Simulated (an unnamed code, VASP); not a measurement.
**Two plane-wave programs on CrSe2**

File INCAR:

```
ALGO = Normal
DIPOL = 0.5 0.5 0.500
EDIFF = 1E-6
ENCUT = 400
GGA = PE
GGA_COMPAT = F
IDIPOL = 3
ISIF = 2
ISMEAR = 0
IVDW = 12
LASPH = T
LCHARG = F
LDIPOL = T
LREAL = F
LWAVE = F
NBANDS = 19
NELM = 120
NELMDL = -8
PREC = Accurate
SIGMA = 0.02
```

KPOINTS

```
k-points
0
Gamma
  9 9 1
```

POSCAR

```
CrSe2
1.0
    3.1731508735      0.0000000000      0.0000000000
   -1.5865754368      2.7480292665      0.0000000000
    0.0000000000      0.0000000000     32.0000000000
Cr Se
1 2
Direct
    0.0000000000      0.0000000000      0.5000000000
    0.3333333333      0.6666666667      0.5491733311
    0.3333333333      0.6666666667      0.4508266689
```

Input for the unnamed code:

```yaml
crystal:
  lattice:
    - [3.1731508735, 0.0, 0.0]
    - [-1.5865754368, 2.7480292665, 0.0]
    - [0.0, 0.0, 32.0]
  atoms:
    - { symbol: Cr, position: [0.0, 0.0, 0.5] }
    - { symbol: Se, position: [0.3333333333, 0.6666666667, 0.5491733311] }
    - { symbol: Se, position: [0.3333333333, 0.6666666667, 0.4508266689] }
  periodic: [true, true, false]
basis:
  ecutwfc: 420
kpoints:
  mp_grid: { grid: [9, 9, 1] }
  band_path:
    path: [[0.0, 0.0, 0.0], [0.5, 0.0, 0.0], [0.3333333333, 0.3333333333, 0.0]]
    npoints: 1
hamiltonian:
  xc: pbe
  dispersion: d3bj
scf:
  occupations: { method: gaussian, width: 0.02 }
  n_extra_bands: 6
output:
  forces: true
  stress: true
  eigenvalues: true
```

Alike in both runs: task single point; functional PBE; dispersion D3(BJ); k mesh 9 × 9 × 1; occupations gaussian, width 0.02 eV; no spin polarisation.

```csv
,VASP,unnamed code
version,VASP 6.6.1,unnamed code
potentials or method,"VASP PAW PBE potentials, release 64 (Cr_pv, Se)","scalar-relativistic, plane waves, PAW"
plane-wave cutoff (eV),400,420
valence electrons in the cell,24,46
```

```tsv
	VASP	unnamed code	unnamed code less VASP
gap on the k mesh at the Fermi level (eV)	0.80	0.81	+0.005
least direct gap on the mesh (eV)	0.80	0.81	+0.005
rms of the force components (eV/Å)	0.010	0.001	-0.0089
```

Atom by atom the forces differ by 0.009 eV/Å (rms over components). VASP's potentials hold 24 valence electrons a cell and the unnamed code's 46, so a difference there can come from the potentials and not from the codes.

How long it took:

|  | unnamed code | VASP |
| --- | --- | --- |
| wall time | 5.7 s | not given |
| run on | 4 threads | 1 core |
| processor | Intel Xeon at 2.7 GHz | Intel Xeon 8259CL |
| launch command | `dft run input.yaml --threads 4 --pin off --max-ram 10240MiB --backend cpu --events-out ev --progress --plain --runs-dir out` | `mpirun -np 1 vasp_std > vasp.out` |

Each run was timed once on a host shared with other jobs, which can slow it. A time includes anything else that the run computed. The unnamed code was a development build. These times show the scale of the cost.
